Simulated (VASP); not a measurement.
# Ti in VASP: single point with revPBE+D3(BJ)

Aim: the single point of Ti with revPBE+D3(BJ).

All numbers are computed with VASP 6.6.1; they aren't measurements. Logs are shortened: lines on timing, memory, paths and dates and some standing lists are left out, and cuts for length are marked.

### Step 1. The cell of the first run

The cell holds a slab with vacuum, 3 atoms: a = 2.887 Å, b = 2.887 Å, c = 28.437 Å, α = 90.00°, β = 90.00°, γ = 120.00°.

### Step 2. Single point, revPBE+D3(BJ)

INCAR

```
SYSTEM = Ti
PREC = Accurate
ENCUT = 400
EDIFF = 1E-6
ISMEAR = 1
SIGMA = 0.1
LREAL = .False.
LASPH = .True.
NELM = 120
ALGO = Normal
ISIF = 2
LWAVE = .False.
LCHARG = .False.
LDIPOL = .True.
IDIPOL = 3
DIPOL = 0.5 0.5 0.325
GGA = RE
IVDW = 12
NBANDS = 25
GGA_COMPAT = .False.
NELMDL = -8
```

KPOINTS

```
Automatic mesh
0
Gamma
  15 15 1
  0 0 0
```

POSCAR

```
Ti
1.0
    2.8871987092      0.0000000000      0.0000000000
   -1.4435993546      2.5003874279      0.0000000000
    0.0000000000      0.0000000000     28.4367300267
Ti
3
Direct
    0.6666666667      0.3333333333      0.2461605112
    0.3333333333      0.6666666667      0.3226363582
    0.6666666667      0.3333333333      0.4059014650
```

Potentials or basis: VASP PAW PBE potentials, release 64 (Ti_sv).

Launch:

```sh
$ cat potpaw_PBE.64/Ti_sv/POTCAR > POTCAR
$ mpirun -np 1 vasp_std > vasp.out
```

OUTCAR:

```text
SYSTEM = Ti
   PREC = Accurate
   ENCUT = 400
   EDIFF = 1E-6
   ISMEAR = 1
   LREAL = .False.
   LASPH = .True.
   NELM = 120
   ISIF = 2
   GGA = RE
   IVDW = 12
   NELMDL = -8
 IVDW          = 12

 ion  position               nearest neighbor table
   1  0.667  0.333  0.246-   2 2.74   2 2.74   2 2.74
   2  0.333  0.667  0.323-   1 2.74   1 2.74   1 2.74   3 2.90   3 2.90   3 2.90
   3  0.667  0.333  0.406-   2 2.90   2 2.90   2 2.90

  LATTYP: Found a hexagonal cell.
 ALAT       =     2.8871987092
 C/A-ratio  =     9.8492458923

  Lattice vectors:

 A1 = (   2.8871987092,   0.0000000000,   0.0000000000)
 A2 = (  -1.4435993546,   2.5003874279,   0.0000000000)
 A3 = (   0.0000000000,   0.0000000000,  28.4367300267)

Analysis of symmetry for initial positions (statically):
=====================================================================
 Subroutine PRICEL returns:
 Original cell was already a primitive cell.

 Routine SETGRP: Setting up the symmetry group for a
 hexagonal supercell.

 Subroutine GETGRP returns: Found  6 space group operations
 (whereof  6 operations were pure point group operations)
 out of a pool of 24 trial point group operations.

The static configuration has the point symmetry C_3v.

Analysis of symmetry for dynamics (positions and initial velocities):
=====================================================================
 Subroutine PRICEL returns:
 Original cell was already a primitive cell.

 Routine SETGRP: Setting up the symmetry group for a
 hexagonal supercell.

 Subroutine GETGRP returns: Found  6 space group operations
 (whereof  6 operations were pure point group operations)
 out of a pool of 24 trial point group operations.

The dynamic configuration has the point symmetry C_3v.

 Subroutine INISYM returns: Found  6 space group operations
 (whereof  6 operations are pure point group operations),
 and found     1 'primitive' translations

----------------------------------------------------------------------------------------

                                     Primitive cell

  volume of cell :     205.2880

  direct lattice vectors                    reciprocal lattice vectors
     2.887198709  0.000000000  0.000000000     0.346356486  0.199969011  0.000000000
    -1.443599355  2.500387428  0.000000000     0.000000000  0.399938021  0.000000000
     0.000000000  0.000000000 28.436730027     0.000000000  0.000000000  0.035165787

  length of vectors
     2.887198709  2.887198709 28.436730027     0.399938021  0.399938021  0.035165787

  position of ions in fractional coordinates (direct lattice)
     0.666666667  0.333333333  0.246160511
     0.333333333  0.666666667  0.322636358
     0.666666667  0.333333333  0.405901465

  ion indices of the primitive-cell ions
   primitive index   ion index
                 1           1
                 2           2
                 3           3

----------------------------------------------------------------------------------------

 KPOINTS: Automatic mesh

Automatic generation of k-mesh.
 Grid dimensions read from file:
 generate k-points for:   15   15    1

 Generating k-lattice:

  Cartesian coordinates                     Fractional coordinates (reciprocal lattice)
     0.023090432  0.013331267  0.000000000     0.066666667  0.000000000  0.000000000
     0.000000000  0.026662535  0.000000000     0.000000000  0.066666667  0.000000000
     0.000000000  0.000000000  0.035165787     0.000000000  0.000000000  1.000000000

  Length of vectors
     0.026662535  0.026662535  0.035165787

  Shift w.r.t. Gamma in fractional coordinates (k-lattice)
     0.000000000  0.000000000  0.000000000

 Subroutine IBZKPT returns following result:
 ===========================================

 Found     27 irreducible k-points:

 Following reciprocal coordinates:
            Coordinates               Weight
  0.000000  0.000000  0.000000      1.000000
  0.066667  0.000000  0.000000      6.000000
  0.133333  0.000000  0.000000      6.000000
  0.200000  0.000000  0.000000      6.000000
  0.266667  0.000000  0.000000      6.000000
  0.333333  0.000000  0.000000      6.000000
[... 16 lines left out ...]
  0.333333  0.200000  0.000000     12.000000
  0.400000  0.200000  0.000000      6.000000
 [... further k-points ...]
   k-points           NKPTS =     27   k-points in BZ     NKDIM =     27   number of bands    NBANDS=     25
   number of dos      NEDOS =    301   number of ions     NIONS =      3
   total plane-waves  NPLWV =  76800
   dimension x,y,z NGX =    20 NGY =   20 NGZ =  192
   dimension x,y,z NGXF=    40 NGYF=   40 NGZF=  384
   ions per type =               3
   NGX,Y,Z   is equivalent  to a cutoff of  11.52, 11.52, 11.22 a.u.
   NGXF,Y,Z  is equivalent  to a cutoff of  23.03, 23.03, 22.45 a.u.
 SYSTEM =  Ti
   PREC   = accura    normal or accurate (medium, high low for compatibility)
   ISTART =      0    job   : 0-new  1-cont  2-samecut
   ICHARG =      2    charge: 1-file 2-atom 10-const
   ISPIN  =      1    spin polarized calculation?
   LNONCOLLINEAR =      F non collinear calculations
   LSORBIT =      F    spin-orbit coupling
   LASPH  =      T    aspherical Exc in radial PAW
   ENCUT  =  400.0 eV  29.40 Ry    5.42 a.u.   4.71  4.71 46.37*2*pi/ulx,y,z
   NELM   =    120;   NELMIN=  2; NELMDL= -8     # of ELM steps
   EDIFF  = 0.1E-05   stopping-criterion for ELM
   LREAL  =      F    real-space projection
   EDIFFG = 0.1E-04   stopping-criterion for IOM
   NSW    =      0    number of steps for IOM
   IBRION =     -1    ionic relax: 0-MD 1-quasi-New 2-CG
   NFREE  =      0    steps in history (QN), initial steepest desc. (CG)
   ISIF   =      2    stress and relaxation
   ISYM   =      2    0-nonsym 1-usesym 2-fastsym
   POTIM  = 0.5000    time-step for ionic-motion
   TEBEG  =    0.0;   TEEND  =   0.0 temperature during run
   PSTRESS=    0.0 pullay stress
   NELECT =      36.0000    total number of electrons
   NUPDOWN=      -1.0000    fix difference up-down
   EMIN   =  10.00;   EMAX   =-10.00  energy-range for DOS
   EFERMI =   0.00;   METHOD = LEGACY
   ISMEAR =     1;   SIGMA  =   0.10  broadening in eV -4-tet -1-fermi 0-gaus
   EFERMI_NEDOS =   21; number of points for ismear=-14 and -15
   IALGO  =     38    algorithm
   IMIX   =      4    mixing-type and parameters
     AMIX     =   0.40;   BMIX     =  1.00
     AMIX_MAG =   1.60;   BMIX_MAG =  1.00
  volume/ion in A,a.u.               =      68.43       461.78
  Fermi-wavevector in a.u.,A,eV,Ry     =   0.916335  1.731623 11.424411  0.839671
  Thomas-Fermi vector in A             =   2.041179
   LORBIT       =      0    0 simple, 1 ext, 2 COOP (PROOUT), +10 PAW based schemes
   GGA     = RE    functional components
   LHFCALC =     F    Hartree Fock is set to
   AEXX    =    0.0000 exact exchange contribution
   IVDW    =    12    specifies the selected vdW correction
   LEPSILON=     F    determine dielectric tensor
   LRPA    =     F    only Hartree local field effects (RPA)
 non-spin polarized calculation
 Methfessel and Paxton  Order N= 1 SIGMA  =   0.10
  energy-cutoff  :      400.00
  volume of cell :      205.29
 maximum number of plane-waves:      3753
 NGX is ok and might be reduce to    20

 dipolmoment           0.000000      0.000000      0.003893 electrons x Angstroem

 number of electron      36.0000007 magnetization

 dipolmoment           0.000000      0.000000     -0.003089 electrons x Angstroem

 Free energy of the ion-electron system (eV)
  ---------------------------------------------------
  ext. energy  EPLUGINS =         0.00000000
  ---------------------------------------------------
  free energy    TOTEN  =       -20.71500225 eV

  energy without entropy =      -20.71094498  energy(sigma->0) =      -20.71364983

 E-fermi :  -1.0070     XC(G=0):  -3.5898

 val. band max:       -1.0229770524   @ k =   0.0667   0.0000   0.0000
 cond. band min:      -1.0064301378   @ k =   0.2667   0.0000   0.0000
 fundamental gap:      0.0165469146
 Fermi energy:        -1.0069576635

 k-point     1 :       0.0000    0.0000    0.0000
  band No.  band energies     occupation
      1     -57.9232      2.00000
      2     -57.8656      2.00000
      3     -57.5939      2.00000
      4     -34.3521      2.00000
      5     -34.1842      2.00000
      6     -33.7922      2.00000
[... 17 lines left out ...]
     24       0.1578     -0.00000
     25       0.1578     -0.00000

 k-point     2 :       0.0667    0.0000    0.0000
  band No.  band energies     occupation
      1     -57.9193      2.00000
      2     -57.8614      2.00000
      3     -57.5908      2.00000
      4     -34.3443      2.00000
      5     -34.1827      2.00000
      6     -33.8172      2.00000
[... 17 lines left out ...]
     24       0.1843     -0.00000
     25       0.2349     -0.00000

 k-point     3 :       0.1333    0.0000    0.0000
  band No.  band energies     occupation
      1     -57.9083      2.00000
      2     -57.8494      2.00000
      3     -57.5819      2.00000
      4     -34.3221      2.00000
      5     -34.1796      2.00000
      6     -33.8866      2.00000
[... 17 lines left out ...]
     24       0.1714     -0.00000
     25       0.4574     -0.00000

 k-point     4 :       0.2000    0.0000    0.0000
  band No.  band energies     occupation
      1     -57.8920      2.00000
      2     -57.8316      2.00000
      3     -57.5686      2.00000
      4     -34.2898      2.00000
      5     -34.1785      2.00000
      6     -33.9854      2.00000
[... 17 lines left out ...]
     24       0.5168     -0.00000
     25       0.8076     -0.00000

 k-point     5 :       0.2667    0.0000    0.0000
  band No.  band energies     occupation
      1     -57.8733      2.00000
      2     -57.8111      2.00000
      3     -57.5535      2.00000
      4     -34.2576      2.00000
      5     -34.1863      2.00000
      6     -34.0919      2.00000
[... 17 lines left out ...]
     24       0.8265     -0.00000
     25       1.1920      0.00000

 k-point     6 :       0.3333    0.0000    0.0000
  band No.  band energies     occupation
      1     -57.8555      2.00000
      2     -57.7914      2.00000
      3     -57.5391      2.00000
      4     -34.2596      2.00000
      5     -34.2159      2.00000
      6     -34.1733      2.00000
[... 17 lines left out ...]
     24       1.2618      0.00000
     25       1.4608      0.00000
[... 393 lines left out ...]
 k-point    21 :       0.2000    0.2000    0.0000
  band No.  band energies     occupation
      1     -57.8512      2.00000
      2     -57.7867      2.00000
      3     -57.5356      2.00000
      4     -34.2384      2.00000
      5     -34.1950      2.00000
      6     -34.1638      2.00000
[... 17 lines left out ...]
     24       0.9236     -0.00000
     25       1.2129      0.00000

 k-point    22 :       0.2667    0.2000    0.0000
  band No.  band energies     occupation
      1     -57.8379      2.00000
      2     -57.7718      2.00000
      3     -57.5248      2.00000
      4     -34.2593      2.00000
      5     -34.2174      2.00000
      6     -34.1975      2.00000
[... 17 lines left out ...]
     24       1.2518      0.00000
     25       1.4784      0.00000

 k-point    23 :       0.3333    0.2000    0.0000
  band No.  band energies     occupation
      1     -57.8289      2.00000
      2     -57.7617      2.00000
      3     -57.5176      2.00000
      4     -34.2818      2.00000
      5     -34.2497      2.00000
      6     -34.2045      2.00000
[... 17 lines left out ...]
     24       1.5654      0.00000
     25       1.7171      0.00000

 k-point    24 :       0.4000    0.2000    0.0000
  band No.  band energies     occupation
      1     -57.8257      2.00000
      2     -57.7581      2.00000
      3     -57.5150      2.00000
      4     -34.2903      2.00000
      5     -34.2619      2.00000
      6     -34.2057      2.00000
[... 17 lines left out ...]
     24       1.6982      0.00000
     25       1.8682      0.00000

 [... further k-points ...]

------------------------ aborting loop because EDIFF is reached ----------------------------------------

 vacuum level on the upper side and lower side of the slab       (xc-potential included)        -0.047         0.029

 Edisp (eV)   -2.36870

 E8    (eV) :    -1.7611

  FORCE on cell =-STRESS in cart. coord.  units (eV):
  Direction    XX          YY          ZZ          XY          YZ          ZX
  --------------------------------------------------------------------------------------
  -------------------------------------------------------------------------------------
  Total      -2.07787    -2.07787    -1.13070     0.00000     0.00000     0.00000
  in kB     -16.21679   -16.21679    -8.82460     0.00000     0.00000     0.00000
  external pressure =      -13.75 kB  Pullay stress =        0.00 kB

 VOLUME and BASIS-vectors are now :
 -----------------------------------------------------------------------------
  energy-cutoff  :      400.00
  volume of cell :      205.29
      direct lattice vectors                 reciprocal lattice vectors
     2.887198709  0.000000000  0.000000000     0.346356486  0.199969011  0.000000000
    -1.443599355  2.500387428  0.000000000     0.000000000  0.399938021  0.000000000
     0.000000000  0.000000000 28.436730027     0.000000000  0.000000000  0.035165787

 POSITION                                       TOTAL-FORCE (eV/Angst)
 -----------------------------------------------------------------------------------
      1.44360      0.83346      7.00000        -0.000000      0.000000     -0.093067
     -0.00000      1.66692      9.17472         0.000000      0.000000      0.518202
      1.44360      0.83346     11.54251         0.000000     -0.000000     -0.425135
 -----------------------------------------------------------------------------------
    total drift:                                0.000000      0.000000      0.000925

  FREE ENERGIE OF THE ION-ELECTRON SYSTEM (eV)
  ---------------------------------------------------
  free  energy   TOTEN  =       -23.0836977565 eV

  energy  without entropy=      -23.0796404858  energy(sigma->0) =      -23.08234533

 vacuum level on the upper side and lower side of the slab         3.268         3.346
```

It took 4.5 min on 1 thread of Intel Xeon (Emerald Rapids), shared host; peak memory 0.29 GiB.

Results:

| Property | Result |
| --- | --- |
| Free energy | -23.0837 eV |
| Largest force | 0.518 eV/Å |
| Band gap on the k mesh | zero (bands 18 and 19 overlap by 0.84 eV) |
| Dispersion energy per atom | -0.790 eV |

Forces on the atoms (eV/Å):
```
Ti   0.000  0.000 -0.093
Ti   0.000  0.000  0.518
Ti   0.000  0.000 -0.425
```

Caveat: the PAW data sets were made with another functional, which shifts forces and pressure a little.
